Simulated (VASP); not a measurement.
# GaSb in VASP: a series of runs

GaSb is run at these levels: PBE+D3(BJ); tasks: single point.

Everything below comes from runs of VASP 6.6.1. Logs are shortened: lines on timing, memory, paths and dates and some standing lists are left out, and cuts for length are marked.

### 1 The cell of the first run

The cell holds a slab with vacuum, 4 atoms: a = 4.349 Å, b = 4.349 Å, c = 18.910 Å, α = 90.00°, β = 90.00°, γ = 120.00°.

### 2 Single point, PBE+D3(BJ) (layers slid over each other)

Input file INCAR:

```
SYSTEM = GaSb
  PREC = Accurate
  ENCUT = 400
  EDIFF = 1E-6
  ISMEAR = 0
  SIGMA = 0.05
  LREAL = .False.
  LASPH = .True.
  NELM = 120
  ALGO = Normal
  ISIF = 2
  LWAVE = .False.
  LCHARG = .False.
  LDIPOL = .True.
  IDIPOL = 3
  DIPOL = 0.5 0.5 0.392
  GGA = PE
  IVDW = 12
  NBANDS = 26
  GGA_COMPAT = .False.
  NELMDL = -8
```

Input file KPOINTS:

```
Automatic mesh
0
Gamma
  6 6 1
  0 0 0
```

Input file POSCAR:

```
GaSb
1.0
    4.3491655207      0.0000000000      0.0000000000
   -2.1745827604      3.7664878262      0.0000000000
    0.0000000000      0.0000000000     18.9102906451
Ga Sb
2 2
Direct
    0.3333333333      0.6666666667      0.2752546442
    0.4444444444      1.2222222222      0.5452211623
    0.6666666667      0.3333333333      0.2379656709
    0.7777777778      0.8888888889      0.5079321890
```

Potentials or basis: VASP PAW PBE potentials, release 64 (Ga_d, Sb).

Command:

```
$ cat potpaw_PBE.64/Ga_d/POTCAR potpaw_PBE.64/Sb/POTCAR > POTCAR
$ mpirun -np 1 vasp_std > vasp.out
```

OUTCAR:

```text
SYSTEM = GaSb
   PREC = Accurate
   ENCUT = 400
   EDIFF = 1E-6
   ISMEAR = 0
   LREAL = .False.
   LASPH = .True.
   NELM = 120
   ISIF = 2
   GGA = PE
   IVDW = 12
   NELMDL = -8
 IVDW          = 12

 ion  position               nearest neighbor table
   1  0.333  0.667  0.275-   3 2.61   3 2.61   3 2.61
   2  0.444  0.222  0.545-   4 2.61   4 2.61   4 2.61
   3  0.667  0.333  0.238-   1 2.61   1 2.61   1 2.61
   4  0.778  0.889  0.508-   2 2.61   2 2.61   2 2.61

  LATTYP: Found a hexagonal cell.
 ALAT       =     4.3491655207
 C/A-ratio  =     4.3480273526

  Lattice vectors:

 A1 = (   4.3491655207,   0.0000000000,   0.0000000000)
 A2 = (  -2.1745827604,   3.7664878262,   0.0000000000)
 A3 = (   0.0000000000,   0.0000000000,  18.9102906451)

Analysis of symmetry for initial positions (statically):
=====================================================================
 Subroutine PRICEL returns:
 Original cell was already a primitive cell.

 Routine SETGRP: Setting up the symmetry group for a
 hexagonal supercell.

 Subroutine GETGRP returns: Found  2 space group operations
 (whereof  2 operations were pure point group operations)
 out of a pool of 24 trial point group operations.

The static configuration has the point symmetry C_1h.

Analysis of symmetry for dynamics (positions and initial velocities):
=====================================================================
 Subroutine PRICEL returns:
 Original cell was already a primitive cell.

 Routine SETGRP: Setting up the symmetry group for a
 hexagonal supercell.

 Subroutine GETGRP returns: Found  2 space group operations
 (whereof  2 operations were pure point group operations)
 out of a pool of 24 trial point group operations.

The dynamic configuration has the point symmetry C_1h.

 Subroutine INISYM returns: Found  2 space group operations
 (whereof  2 operations are pure point group operations),
 and found     1 'primitive' translations

----------------------------------------------------------------------------------------

                                     Primitive cell

  volume of cell :     309.7710

  direct lattice vectors                    reciprocal lattice vectors
     4.349165521  0.000000000  0.000000000     0.229929166  0.132749666  0.000000000
    -2.174582760  3.766487826  0.000000000     0.000000000  0.265499332  0.000000000
     0.000000000  0.000000000 18.910290645     0.000000000  0.000000000  0.052881260

  length of vectors
     4.349165521  4.349165521 18.910290645     0.265499332  0.265499332  0.052881260

  position of ions in fractional coordinates (direct lattice)
     0.333333333  0.666666667  0.275254644
     0.444444444  0.222222222  0.545221162
     0.666666667  0.333333333  0.237965671
     0.777777778  0.888888889  0.507932189

  ion indices of the primitive-cell ions
   primitive index   ion index
                 1           1
                 2           2
                 3           3
                 4           4

----------------------------------------------------------------------------------------

 KPOINTS: Automatic mesh

Automatic generation of k-mesh.
 Grid dimensions read from file:
 generate k-points for:    6    6    1

 Generating k-lattice:

  Cartesian coordinates                     Fractional coordinates (reciprocal lattice)
     0.038321528  0.022124944  0.000000000     0.166666667 -0.000000000  0.000000000
     0.000000000  0.044249889  0.000000000     0.000000000  0.166666667  0.000000000
     0.000000000  0.000000000  0.052881260     0.000000000  0.000000000  1.000000000

  Length of vectors
     0.044249889  0.044249889  0.052881260

  Shift w.r.t. Gamma in fractional coordinates (k-lattice)
     0.000000000  0.000000000  0.000000000

 Subroutine IBZKPT returns following result:
 ===========================================

 Found     13 irreducible k-points:

 Following reciprocal coordinates:
            Coordinates               Weight
  0.000000  0.000000  0.000000      1.000000
  0.166667 -0.000000  0.000000      2.000000
  0.000000  0.166667  0.000000      4.000000
  0.333333 -0.000000  0.000000      2.000000
  0.000000  0.333333  0.000000      4.000000
  0.500000 -0.000000  0.000000      1.000000
  0.000000  0.500000  0.000000      2.000000
  0.166667  0.166667  0.000000      4.000000
 -0.166667  0.333333  0.000000      2.000000
  0.333333  0.166667  0.000000      4.000000
 -0.166667  0.500000  0.000000      4.000000
  0.500000  0.333333  0.000000      4.000000
  0.333333  0.333333  0.000000      2.000000
   k-points           NKPTS =     13   k-points in BZ     NKDIM =     13   number of bands    NBANDS=     26
   number of dos      NEDOS =    301   number of ions     NIONS =      4
   total plane-waves  NPLWV =  98784
   dimension x,y,z NGX =    28 NGY =   28 NGZ =  126
   dimension x,y,z NGXF=    56 NGYF=   56 NGZF=  252
   ions per type =               2   2
   NGX,Y,Z   is equivalent  to a cutoff of  10.70, 10.70, 11.08 a.u.
   NGXF,Y,Z  is equivalent  to a cutoff of  21.41, 21.41, 22.15 a.u.
 SYSTEM =  GaSb
   PREC   = accura    normal or accurate (medium, high low for compatibility)
   ISTART =      0    job   : 0-new  1-cont  2-samecut
   ICHARG =      2    charge: 1-file 2-atom 10-const
   ISPIN  =      1    spin polarized calculation?
   LNONCOLLINEAR =      F non collinear calculations
   LSORBIT =      F    spin-orbit coupling
   LASPH  =      T    aspherical Exc in radial PAW
   ENCUT  =  400.0 eV  29.40 Ry    5.42 a.u.   7.09  7.09 30.84*2*pi/ulx,y,z
   NELM   =    120;   NELMIN=  2; NELMDL= -8     # of ELM steps
   EDIFF  = 0.1E-05   stopping-criterion for ELM
   LREAL  =      F    real-space projection
[... 7 lines left out ...]
   TEBEG  =    0.0;   TEEND  =   0.0 temperature during run
   PSTRESS=    0.0 pullay stress
   NELECT =      36.0000    total number of electrons
   NUPDOWN=      -1.0000    fix difference up-down
   EMIN   =  10.00;   EMAX   =-10.00  energy-range for DOS
   EFERMI =   0.00;   METHOD = LEGACY
   ISMEAR =     0;   SIGMA  =   0.05  broadening in eV -4-tet -1-fermi 0-gaus
   EFERMI_NEDOS =   21; number of points for ismear=-14 and -15
   IALGO  =     38    algorithm
   IMIX   =      4    mixing-type and parameters
     AMIX     =   0.40;   BMIX     =  1.00
     AMIX_MAG =   1.60;   BMIX_MAG =  1.00
  volume/ion in A,a.u.               =      77.44       522.61
  Fermi-wavevector in a.u.,A,eV,Ry     =   0.798906  1.509713  8.683919  0.638250
  Thomas-Fermi vector in A             =   1.905907
   LORBIT       =      0    0 simple, 1 ext, 2 COOP (PROOUT), +10 PAW based schemes
   GGA     = PE    functional components
   LHFCALC =     F    Hartree Fock is set to
   AEXX    =    0.0000 exact exchange contribution
   IVDW    =    12    specifies the selected vdW correction
   LEPSILON=     F    determine dielectric tensor
   LRPA    =     F    only Hartree local field effects (RPA)
 non-spin polarized calculation
 Gauss-broadening in eV      SIGMA  =   0.05
  energy-cutoff  :      400.00
  volume of cell :      309.77
 maximum number of plane-waves:      5661
   NGX = 15   NGY = 15   NGZ = 61

 number of electron      36.0000002 magnetization

 dipolmoment           0.000000      0.000000     -0.089911 electrons x Angstroem

 Free energy of the ion-electron system (eV)
  ---------------------------------------------------
  ext. energy  EPLUGINS =         0.00000000
  ---------------------------------------------------
  free energy    TOTEN  =       -13.18132996 eV

  energy without entropy =      -13.18132996  energy(sigma->0) =      -13.18132996

 E-fermi :  -1.0473     XC(G=0):  -4.3140

 val. band max:       -1.2656647838   @ k =   0.0000   0.0000   0.0000
 cond. band min:      -0.8362495086   @ k =   0.0000   0.0000   0.0000
 fundamental gap:      0.4294152752
 Fermi energy:        -1.0472525573

 k-point     1 :       0.0000    0.0000    0.0000
  band No.  band energies     occupation
      1     -16.3397      2.00000
      2     -16.2846      2.00000
      3     -16.2845      2.00000
      4     -16.2200      2.00000
      5     -16.2198      2.00000
      6     -15.8487      2.00000
[... 18 lines left out ...]
     25       2.9451      0.00000
     26       2.9503      0.00000

 k-point     2 :       0.1667   -0.0000    0.0000
  band No.  band energies     occupation
      1     -16.3352      2.00000
      2     -16.2885      2.00000
      3     -16.2846      2.00000
      4     -16.2226      2.00000
      5     -16.2156      2.00000
      6     -15.8443      2.00000
[... 18 lines left out ...]
     25       3.3349      0.00000
     26       3.3640      0.00000

 k-point     3 :       0.0000    0.1667    0.0000
  band No.  band energies     occupation
      1     -16.3352      2.00000
      2     -16.2884      2.00000
      3     -16.2847      2.00000
      4     -16.2223      2.00000
      5     -16.2157      2.00000
      6     -15.8443      2.00000
[... 18 lines left out ...]
     25       3.3351      0.00000
     26       3.3727      0.00000

 k-point     4 :       0.3333   -0.0000    0.0000
  band No.  band energies     occupation
      1     -16.3259      2.00000
      2     -16.2969      2.00000
      3     -16.2850      2.00000
      4     -16.2277      2.00000
      5     -16.2069      2.00000
      6     -15.8351      2.00000
[... 18 lines left out ...]
     25       4.5308      0.00000
     26       4.7734      0.00000
[... 177 lines left out ...]
      1     -16.3194      2.00000
      2     -16.3015      2.00000
      3     -16.2864      2.00000
      4     -16.2291      2.00000
      5     -16.2038      2.00000
      6     -15.8284      2.00000
[... 18 lines left out ...]
     25       4.2328      0.00000
     26       4.8305      0.00000

 k-point    12 :       0.5000    0.3333    0.0000
  band No.  band energies     occupation
      1     -16.3193      2.00000
      2     -16.3015      2.00000
      3     -16.2864      2.00000
      4     -16.2291      2.00000
      5     -16.2038      2.00000
      6     -15.8284      2.00000
[... 18 lines left out ...]
     25       4.2225      0.00000
     26       4.8575      0.00000

 k-point    13 :       0.3333    0.3333    0.0000
  band No.  band energies     occupation
      1     -16.3124      2.00000
      2     -16.3067      2.00000
      3     -16.2876      2.00000
      4     -16.2296      2.00000
      5     -16.2030      2.00000
      6     -15.8215      2.00000
[... 18 lines left out ...]
     25       4.6957      0.00000
     26       4.8687      0.00000

------------------------ aborting loop because EDIFF is reached ----------------------------------------

 vacuum level on the upper side and lower side of the slab       (xc-potential included)        -0.493         0.463

 Edisp (eV)   -0.70111

 E8    (eV) :    -0.3352

  FORCE on cell =-STRESS in cart. coord.  units (eV):
  Direction    XX          YY          ZZ          XY          YZ          ZX
  --------------------------------------------------------------------------------------
  -------------------------------------------------------------------------------------
  Total      -0.16595    -0.13920    -0.67436    -0.02317    -0.02155    -0.03732
  in kB      -0.85833    -0.71994    -3.48790    -0.11985    -0.11144    -0.19302
  external pressure =       -1.69 kB  Pullay stress =        0.00 kB

 VOLUME and BASIS-vectors are now :
 -----------------------------------------------------------------------------
  energy-cutoff  :      400.00
  volume of cell :      309.77
      direct lattice vectors                 reciprocal lattice vectors
     4.349165521  0.000000000  0.000000000     0.229929166  0.132749666  0.000000000
    -2.174582760  3.766487826  0.000000000     0.000000000  0.265499332  0.000000000
     0.000000000  0.000000000 18.910290645     0.000000000  0.000000000  0.052881260

 POSITION                                       TOTAL-FORCE (eV/Angst)
 -----------------------------------------------------------------------------------
     -0.00000      2.51099      5.20515         0.008799      0.005080      0.100222
      1.44972      0.83700     10.31029         0.005497      0.003174     -0.001452
      2.17458      1.25550      4.50000         0.000204      0.000118      0.019569
      1.44972      3.34799      9.60515        -0.014500     -0.008372     -0.118339
 -----------------------------------------------------------------------------------
    total drift:                                0.000444      0.000258      0.000591

  FREE ENERGIE OF THE ION-ELECTRON SYSTEM (eV)
  ---------------------------------------------------
  free  energy   TOTEN  =       -13.8824443336 eV

  energy  without entropy=      -13.8824443336  energy(sigma->0) =      -13.88244433

 vacuum level on the upper side and lower side of the slab         2.857         3.849
```

Wall time 1.8 min (1 thread of Intel Xeon (Emerald Rapids), shared host); peak memory 0.32 GiB.

Results:

```yaml
Free_energy: -13.8824 eV
Largest_force: 0.120 eV/Å
Band_gap_on_the_k_mesh: 0.43 eV
Dispersion_energy_per_atom: -0.175 eV
```

Forces in eV/Å, atoms in the order of the input:
```
Ga   0.009  0.005  0.100
Ga   0.005  0.003 -0.001
Sb   0.000  0.000  0.020
Sb  -0.015 -0.008 -0.118
```

Caveat: the cell differs from its parent crystal (layers slid over each other); semilocal functionals underestimate gaps, and a narrow one can read as zero; spin-orbit coupling is left out, which moves the levels of the heavy elements.

### 3 Single point, PBE+D3(BJ) (layers slid over each other)

Input file INCAR:

```
SYSTEM = GaSb
PREC = Accurate
ENCUT = 400
EDIFF = 1E-6
ISMEAR = 0
SIGMA = 0.05
LREAL = .FALSE.
LASPH = .TRUE.
NELM = 120
ALGO = Normal
ISIF = 2
LWAVE = .FALSE.
LCHARG = .FALSE.
LDIPOL = .TRUE.
IDIPOL = 3
DIPOL = 0.5 0.5 0.392
GGA = PE
IVDW = 12
NBANDS = 26
GGA_COMPAT = .FALSE.
NELMDL = -8
```

Input file KPOINTS:

```
regular mesh
0
G
  6 6 1
  0 0 0
```

Input file POSCAR:

```
GaSb
1.0
    4.3491655207      0.0000000000      0.0000000000
   -2.1745827604      3.7664878262      0.0000000000
    0.0000000000      0.0000000000     18.9102906451
Ga Sb
2 2
Direct
    0.3333333333      0.6666666667      0.2752546442
    0.2222222222      1.1111111111      0.5452211623
    0.6666666667      0.3333333333      0.2379656709
    0.5555555556      0.7777777778      0.5079321890
```

Potentials or basis: VASP PAW PBE potentials, release 64 (Ga_d, Sb).

Command:

```
$ cat potpaw_PBE.64/Ga_d/POTCAR potpaw_PBE.64/Sb/POTCAR > POTCAR
$ mpirun -np 1 vasp_std > vasp.out
```

Run time: 2.6 min. Hardware: 1 thread of Intel Xeon 8481C, shared host; peak memory 0.32 GiB.

The run converged. Its results:

* Free energy: -13.8957 eV
* Largest force: 0.147 eV/Å
* Band gap on the k mesh: 0.33 eV
* Dispersion energy per atom: -0.175 eV

Forces on the atoms (eV/Å):
```
Ga   0.009  0.005  0.130
Ga   0.007  0.004 -0.004
Sb   0.007  0.004  0.018
Sb  -0.023 -0.013 -0.144
```

Levels at points of the mesh, in eV from the valence-band top:
| k point | band 16 | band 17 | band 18 | band 19 | band 20 | band 21 |
| --- | --- | --- | --- | --- | --- | --- |
| (0.00, 0.00, 0.00) | -0.60 | 0.00 | 0.00 | 0.33 | 0.92 | 2.23 |
| (0.50, 0.00, 0.00) | -1.34 | -1.27 | -0.53 | 0.69 | 1.28 | 1.70 |
| (0.00, 0.50, 0.00) | -1.34 | -1.21 | -0.61 | 0.67 | 1.33 | 1.70 |

Caveat: the cell differs from its parent crystal (layers slid over each other); semilocal functionals underestimate gaps, and a narrow one can read as zero; spin-orbit coupling is left out, which moves the levels of the heavy elements.
